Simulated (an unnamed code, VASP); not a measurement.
One calculation of Bi, two programs

```
CELL_PARAMETERS angstrom
2.31197 1.33482 4.01524
-2.31197 1.33482 4.01524
0.00000 -2.66964 4.01524
ATOMIC_POSITIONS crystal
Bi 0.76600 0.76600 0.76600
Bi 0.23400 0.23400 0.23400
```

Alike in both runs: task single point; functional r2SCAN; k mesh 7 × 7 × 7; occupations fermi-dirac, width 0.05 eV; no spin polarisation.

|  | VASP | unnamed code |
| --- | --- | --- |
| version | VASP 6.6.1 | unnamed code |
| potentials or method | VASP PAW PBE potentials, release 64 (Bi_d) | unnamed-code PAW |
| plane-wave cutoff (eV) | 520 | 500 |
| valence electrons in the cell | 30 | 30 |

```tsv
	VASP	unnamed code	unnamed code less VASP
gap on the k mesh at the Fermi level (eV)	0.27	0.26	0.000
least direct gap on the mesh (eV)	0.54	0.54	+0.001
pressure (GPa)	-1.5	-1.5	+0.05
traceless stress, the component that is largest in VASP (GPa)	0.44	0.45	+0.001
rms of the force components (eV/Å)	0.132	0.137	+0.0043
```

VASP's potentials were made for PBE, not for r2SCAN. Atom by atom the forces differ by 0.004 eV/Å (rms over components).

Spin-orbit coupling is off throughout. Noted on the unnamed code's run: odd divisions of the mesh miss points on the zone boundary, where band edges often lie, so the gap on the mesh can be too wide.

Cost of the runs:

|  | VASP | unnamed code |
| --- | --- | --- |
| wall time | not given | 12 s |
| run on | 1 core | 2 threads |
| processor | Intel Xeon Platinum 8488C (Sapphire Rapids) | Intel Xeon at 2.5 GHz (Skylake/Cascade Lake) |
| launch command | `mpirun -np 1 vasp_std > vasp.out` | `dft run input.yaml --threads 2 --pin off --max-ram 5632MiB --backend cpu --events-out ev --progress --plain --runs-dir out` |

Each run was timed once on a shared host, so it is rough. A time includes anything else that the run computed. The unnamed code was a development build. These times show the scale of the cost.
